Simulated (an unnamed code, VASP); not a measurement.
# Si4NiPt3: VASP beside the unnamed code

```
CELL_PARAMETERS angstrom
3.36579 -3.39848 0.00000
3.36579 3.39848 0.00000
0.00000 0.00000 4.94256
ATOMIC_POSITIONS crystal
Si 0.00000 0.00000 0.14432
Si 0.50000 0.50000 0.16958
Si 0.50000 0.00000 0.83582
Si 0.00000 0.50000 0.83582
Ni 0.00000 0.00000 0.67375
Pt 0.50000 0.50000 0.68022
Pt 0.50000 0.00000 0.33025
Pt 0.00000 0.50000 0.33025
```

Alike in both runs: task relaxation of cell and atoms; functional PBE; k mesh 8 × 8 × 8; occupations gaussian, width 0.1 eV; no spin polarisation.

|  | VASP | unnamed code |
| --- | --- | --- |
| version | VASP 6.6.1 | unnamed code |
| potentials or method | VASP PAW PBE potentials, release 64 (Si, Ni, Pt) | scalar-relativistic, plane waves, PAW |
| plane-wave cutoff (eV) | 600 | 420 |
| valence electrons in the cell | 56 | 88 |

```tsv
	VASP	unnamed code	unnamed code less VASP
gap on the k mesh at the Fermi level, each at its own relaxed structure (eV)	none	none	-
relaxed volume (Å³/atom)	14.14	14.14	+0.008
relaxed length of the cell vector where the two differ most in proportion (Å)	4.783	4.785	+0.0021
```

A gap of «none» marks a metal or a gap that the smearing closes. VASP's potentials hold 56 valence electrons a cell and the unnamed code's 88, so a difference there can come from the potentials and not from the codes.

Spin-orbit coupling is off throughout.

Time and hardware:

|  | VASP | unnamed code |
| --- | --- | --- |
| wall time | not given | 194 s |
| run on | 1 core | 4 threads |
| processor | AMD EPYC 9R45 (Zen 5) | Intel Xeon at 2.5 GHz (Skylake/Cascade Lake) |
| launch command | `mpirun -np 1 vasp_std > vasp.out` | `dft run input.yaml --threads 4 --pin off --max-ram 8192MiB --backend cpu --events-out ev --progress --plain --runs-dir out` |

Each run was timed once on a host shared with other jobs, which can slow it. The unnamed code's time covers its whole relaxation, of 6 steps. The unnamed code was a development build. These times show the scale of the cost.
